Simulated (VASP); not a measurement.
# Ir (Fm-3m) in VASP: further runs, part 2 of 2

VASP 6.6.1. Earlier steps stand in the parts before.

### Step 4. Electric field gradients, r2SCAN (14.72 Å³/atom)

This run uses another cell than the first one, of 14.72 Å³/atom.

File POSCAR:

```
Ir
1.0
    0.0000000000      1.9449621075      1.9449621075
    1.9449621075      0.0000000000      1.9449621075
    1.9449621075      1.9449621075      0.0000000000
Ir
1
Direct
    0.0000000000      0.0000000000      0.0000000000
```

File INCAR.step1:

```
ALGO = Normal ; EDIFF = 1E-5
ENCUT = 440 ; GGA = PE
GGA_COMPAT = F ; ISMEAR = -1
LASPH = T ; LCHARG = F
LREAL = F ; LWAVE = T
NBANDS = 10 ; NELM = 120
PREC = Accurate ; SIGMA = 0.05
```

File INCAR.step2:

```
ALGO = Normal ; EDIFF = 1E-8
ENCUT = 440 ; GGA_COMPAT = F
ISIF = 2 ; ISMEAR = -1
ISTART = 1 ; LASPH = T
LCHARG = F ; LEFG = T
LMIXTAU = T ; LREAL = F
LWAVE = F ; METAGGA = R2SCAN
NBANDS = 10 ; NELM = 120
PREC = Accurate ; SIGMA = 0.05
```

File KPOINTS:

```
k-points
0
Gamma
  18 18 18
```

Potentials or basis: VASP PAW PBE potentials, release 64 (Ir).

Started as:

```console
$ cat potpaw_PBE.64/Ir/POTCAR > POTCAR
$ cp INCAR.step1 INCAR
$ mpirun -np 1 vasp_std > vasp.out
$ cp INCAR.step2 INCAR
$ mpirun -np 1 vasp_std > vasp.out
```

OUTCAR:

```text
EDIFF = 1E-8
   ENCUT = 440
   ISIF = 2
   ISMEAR = -1
   ISTART = 1
   LASPH = T
   LREAL = F
   METAGGA = R2SCAN
   NELM = 120
   PREC = Accurate

 ion  position               nearest neighbor table
   1  0.000  0.000  0.000-

  LATTYP: Found a face centered cubic cell.
 ALAT       =     3.8899242150

  Lattice vectors:

 A1 = (   0.0000000000,   1.9449621075,   1.9449621075)
 A2 = (   1.9449621075,   0.0000000000,   1.9449621075)
 A3 = (   1.9449621075,   1.9449621075,   0.0000000000)

Analysis of symmetry for initial positions (statically):
=====================================================================
 Subroutine PRICEL returns:
 Original cell was already a primitive cell.

 Routine SETGRP: Setting up the symmetry group for a
 face centered cubic supercell.

 Subroutine GETGRP returns: Found 48 space group operations
 (whereof 48 operations were pure point group operations)
 out of a pool of 48 trial point group operations.

The static configuration has the point symmetry O_h .

Analysis of symmetry for dynamics (positions and initial velocities):
=====================================================================
 Subroutine PRICEL returns:
 Original cell was already a primitive cell.

 Routine SETGRP: Setting up the symmetry group for a
 face centered cubic supercell.

 Subroutine GETGRP returns: Found 48 space group operations
 (whereof 48 operations were pure point group operations)
 out of a pool of 48 trial point group operations.

The dynamic configuration has the point symmetry O_h .

 Subroutine INISYM returns: Found 48 space group operations
 (whereof 48 operations are pure point group operations),
 and found     1 'primitive' translations

----------------------------------------------------------------------------------------

                                     Primitive cell

  volume of cell :      14.7151

  direct lattice vectors                    reciprocal lattice vectors
     0.000000000  1.944962108  1.944962108    -0.257074417  0.257074417  0.257074417
     1.944962108  0.000000000  1.944962108     0.257074417 -0.257074417  0.257074417
     1.944962108  1.944962108  0.000000000     0.257074417  0.257074417 -0.257074417

  length of vectors
     2.750591791  2.750591791  2.750591791     0.445265952  0.445265952  0.445265952

  position of ions in fractional coordinates (direct lattice)
     0.000000000  0.000000000  0.000000000

  ion indices of the primitive-cell ions
   primitive index   ion index
                 1           1

----------------------------------------------------------------------------------------

 KPOINTS: k-points

Automatic generation of k-mesh.
 Grid dimensions read from file:
 generate k-points for:   18   18   18

 Generating k-lattice:

[... 62 lines left out ...]
   LREAL  =      F    real-space projection
   EDIFFG = 0.1E-06   stopping-criterion for IOM
   NSW    =      0    number of steps for IOM
   IBRION =     -1    ionic relax: 0-MD 1-quasi-New 2-CG
   NFREE  =      0    steps in history (QN), initial steepest desc. (CG)
   ISIF   =      2    stress and relaxation
   ISYM   =      2    0-nonsym 1-usesym 2-fastsym
   POTIM  = 0.5000    time-step for ionic-motion
   TEBEG  =    0.0;   TEEND  =   0.0 temperature during run
   PSTRESS=    0.0 pullay stress
   NELECT =       9.0000    total number of electrons
   NUPDOWN=      -1.0000    fix difference up-down
   EMIN   =  10.00;   EMAX   =-10.00  energy-range for DOS
   EFERMI =   0.00;   METHOD = LEGACY
   ISMEAR =    -1;   SIGMA  =   0.05  broadening in eV -4-tet -1-fermi 0-gaus
   EFERMI_NEDOS =   21; number of points for ismear=-14 and -15
   IALGO  =     38    algorithm
   IMIX   =      4    mixing-type and parameters
     AMIX     =   0.40;   BMIX     =  1.00
     AMIX_MAG =   1.60;   BMIX_MAG =  1.00
  volume/ion in A,a.u.               =      14.72        99.30
  Fermi-wavevector in a.u.,A,eV,Ry     =   1.389636  2.626032 26.274066  1.931089
  Thomas-Fermi vector in A             =   2.513648
   LORBIT       =      0    0 simple, 1 ext, 2 COOP (PROOUT), +10 PAW based schemes
   METAGGA = R2SCAN    functional components
   LHFCALC =     F    Hartree Fock is set to
   AEXX    =    0.0000 exact exchange contribution
   IVDW    =     0    specifies the selected vdW correction
   LEPSILON=     F    determine dielectric tensor
   LRPA    =     F    only Hartree local field effects (RPA)
 non-spin polarized calculation
  energy-cutoff  :      440.00
  volume of cell :       14.72
 maximum number of plane-waves:       331
   NGX =  9   NGY =  9   NGZ =  9

 number of electron       9.0000000 magnetization

 Free energy of the ion-electron system (eV)
  ---------------------------------------------------
  ext. energy  EPLUGINS =         0.00000000
  ---------------------------------------------------
  free energy    TOTEN  =       -52.35856514 eV

  energy without entropy =      -52.35007293  energy(sigma->0) =      -52.35431903

 E-fermi :   9.5382     XC(G=0): -15.0561

 val. band max:        9.5308105440   @ k =   0.3333   0.1111   0.0556
 cond. band min:       9.5498374665   @ k =   0.5000   0.2222   0.1111
 fundamental gap:      0.0190269224
 Fermi energy:         9.5381824664

 k-point     1 :       0.0000    0.0000    0.0000
  band No.  band energies     occupation
      1      -1.5915      2.00000
      2       5.7407      2.00000
      3       5.7407      2.00000
      4       5.7407      2.00000
      5       8.2812      2.00000
      6       8.2812      2.00000
      7      24.6843      0.00000
      8      30.3061      0.00000
      9      30.3061      0.00000
     10      30.3061      0.00000
[... 287 lines left out ...]
 k-point    24 :      -0.2222    0.0556    0.0000
  band No.  band energies     occupation
      1       0.6456      2.00000
      2       5.0778      2.00000
      3       6.1699      2.00000
      4       6.2613      2.00000
      5       8.0401      2.00000
      6       8.8741      2.00000
      7      24.3093      0.00000
      8      27.0767      0.00000
      9      32.1585      0.00000
     10      33.5809      0.00000

 [... further k-points ...]
[... 5 lines left out ...]
  --------------------------------------------------------------------------------------
  -------------------------------------------------------------------------------------
  Total       -0.9324720     -0.9324720     -0.9324720      0.0000000      0.0000000      0.0000000
  in kB     -101.5273226   -101.5273226   -101.5273226      0.0000000      0.0000000      0.0000000
  external PRESSURE =    -101.5273226 kB  Pullay stress =       0.0000000 kB

 VOLUME and BASIS-vectors are now :
 -----------------------------------------------------------------------------
  energy-cutoff  :      440.00
  volume of cell :       14.72
      direct lattice vectors                 reciprocal lattice vectors
     0.000000000  1.944962108  1.944962108    -0.257074417  0.257074417  0.257074417
     1.944962108  0.000000000  1.944962108     0.257074417 -0.257074417  0.257074417
     1.944962108  1.944962108  0.000000000     0.257074417  0.257074417 -0.257074417

 POSITION                                       TOTAL-FORCE (eV/Angst)
 -----------------------------------------------------------------------------------
      0.00000      0.00000      0.00000         0.000000      0.000000      0.000000
 -----------------------------------------------------------------------------------
    total drift:                                0.000000      0.000000     -0.000000

  FREE ENERGIE OF THE ION-ELECTRON SYSTEM (eV)
  ---------------------------------------------------
  free  energy   TOTEN  =       -52.3585651363 eV

  energy  without entropy=      -52.3500729277  energy(sigma->0) =      -52.35431903

 Electric field gradients (V/A^2)
---------------------------------------------------------------------
 ion       V_xx      V_yy      V_zz      V_xy      V_xz      V_yz
---------------------------------------------------------------------
   1      -0.000     0.000    -0.000     0.000     0.000     0.000
---------------------------------------------------------------------

 Electric field gradients after diagonalization (V/A^2)
 (convention: |V_zz| > |V_xx| > |V_yy|)
----------------------------------------------------------------------
 ion       V_xx      V_yy      V_zz     asymmetry (V_yy - V_xx)/ V_zz
----------------------------------------------------------------------
   1      -0.000    -0.000     0.000       0.000
----------------------------------------------------------------------

           NMR quadrupolar parameters

 Cq : quadrupolar parameter    Cq=e*Q*V_zz/h
 eta: asymmetry parameters     (V_yy - V_xx)/ V_zz
 Q  : nuclear electric quadrupole moment in mb (millibarn)
----------------------------------------------------------------------
 ion       Cq(MHz)       eta       Q (mb)
----------------------------------------------------------------------
   1       0.000       0.000       1.000
----------------------------------------------------------------------
```

OUTCAR.step1:

```text
EDIFF = 1E-5
   ENCUT = 440
   GGA = PE
   ISMEAR = -1
   LASPH = T
   LREAL = F
[... 525 lines left out ...]

 POSITION                                       TOTAL-FORCE (eV/Angst)
 -----------------------------------------------------------------------------------
      0.00000      0.00000      0.00000         0.000000     -0.000000     -0.000000
 -----------------------------------------------------------------------------------
    total drift:                                0.000000      0.000000     -0.000000

  FREE ENERGIE OF THE ION-ELECTRON SYSTEM (eV)
  ---------------------------------------------------
  free  energy   TOTEN  =        -8.8524635724 eV

  energy  without entropy=       -8.8437005108  energy(sigma->0) =       -8.84808204
```

Run time: 2.6 min. Hardware: 1 thread of Intel Xeon 8481C, shared host; peak memory 0.15 GiB.

What came out:

```yaml
Free_energy: -52.3586 eV
Pressure: -10.2 GPa
Band_gap_on_the_k_mesh: zero (an odd number of electrons rules out a gap without spin polarisation)
Largest_electric_field_gradient_by_atom: under 0.05 V/Å² on every atom
```

Caveat: the cell stands under tension; the PAW data sets were made with another functional, which shifts forces and pressure a little; spin-orbit coupling is left out, which moves the levels of the heavy elements.

### Step 5. Overview

| level | spin | cell | cutoff (eV) | gap on the mesh (eV) | pressure (GPa) |
| --- | --- | --- | --- | --- | --- |
| PBE | off | a = 2.715 Å, angles 60.0°, 1 atom | 400 | none | 9.7 |
| PBE | non-collinear, zero start, SOC | a = 2.715 Å, angles 60.0°, 1 atom | 400 | - | 10.7 |
| r2SCAN | off | a = 2.751 Å, angles 60.0°, 1 atom | 440 | none | -10.2 |

Alike in all rows: task electric field gradients; potentials or basis VASP PAW PBE potentials, release 64 (Ir); k mesh 18 × 18 × 18; smearing fermi-dirac 0.05 eV.

Caveats: the cell stands under pressure (at least some runs); spin-orbit coupling is left out, which moves the levels of the heavy elements (at least some runs); the cell stands under tension (at least some runs); the PAW data sets were made with another functional, which shifts forces and pressure a little (at least some runs).

Total energies depend on the potentials used, so only differences within one code and one set of settings carry meaning.
